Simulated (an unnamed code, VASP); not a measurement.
## One calculation of H4CO, two programs

```
CELL_PARAMETERS angstrom
7.12562 0.00000 0.00000
0.00000 7.12562 0.00000
0.00000 0.00000 7.12562
ATOMIC_POSITIONS crystal
C 0.81261 0.07511 0.38075
C 0.30716 0.98219 0.24042
C 0.55449 0.60244 0.69248
C 0.07826 0.53692 0.50468
C 0.95621 0.96742 0.84774
C 0.11769 0.43504 0.99288
O 0.74994 0.91174 0.27824
O 0.43806 0.06692 0.11432
O 0.55967 0.47963 0.53222
O 0.19406 0.39757 0.42508
O 0.11989 0.96607 0.73369
O 0.23870 0.31284 0.88906
H 0.69130 0.12699 0.45977
H 0.85620 0.86499 0.20611
H 0.92737 0.04022 0.47726
H 0.86009 0.18619 0.28413
H 0.18481 0.07439 0.24949
H 0.56092 0.01033 0.14302
H 0.26382 0.84174 0.19104
H 0.36553 0.96879 0.38304
H 0.43062 0.56204 0.77416
H 0.65317 0.52781 0.44504
H 0.68037 0.58360 0.78047
H 0.54216 0.75049 0.65018
H 0.94018 0.52799 0.43474
H 0.32548 0.42211 0.46249
H 0.05639 0.51462 0.65614
H 0.13265 0.68030 0.48471
H 0.87237 0.84185 0.81466
H 0.18017 0.08870 0.75656
H 0.99317 0.96492 0.99822
H 0.86744 0.09348 0.82243
H 0.97207 0.41549 0.94343
H 0.32748 0.25269 0.97637
H 0.12637 0.40609 0.14474
H 0.15644 0.58366 0.96886
```

Alike in both runs: functional PBE; dispersion D3(BJ); k mesh 1 × 1 × 1; occupations fermi-dirac, width 0.05 eV; no spin polarisation.

The unnamed code relaxed the structure, and its values are those at the end. VASP's run is a single point on that final structure, the one shown.

|  | VASP | unnamed code |
| --- | --- | --- |
| version | VASP 6.6.1 | unnamed code |
| potentials or method | VASP PAW PBE potentials, release 64 (C_h, O_h, H_h) | scalar-relativistic, plane waves, PAW |
| plane-wave cutoff (eV) | 1000 | 420 |
| valence electrons in the cell | 84 | 84 |

```tsv
	VASP	unnamed code	unnamed code less VASP
rms of the force components (eV/Å)	0.053	0.053	+0.0007
```

Run times:

- unnamed code: 29 s of wall time on 1 thread of an Arm Neoverse V2, started by `dft run input.yaml --threads 1 --pin off --max-ram 3072MiB --backend cpu --events-out ev --progress --plain --runs-dir out`.

Each time is that of a single run on a host shared with other jobs, which can slow it. The unnamed code's time covers its whole relaxation, of 14 steps. The unnamed code was a development build. These times show the scale of the cost.
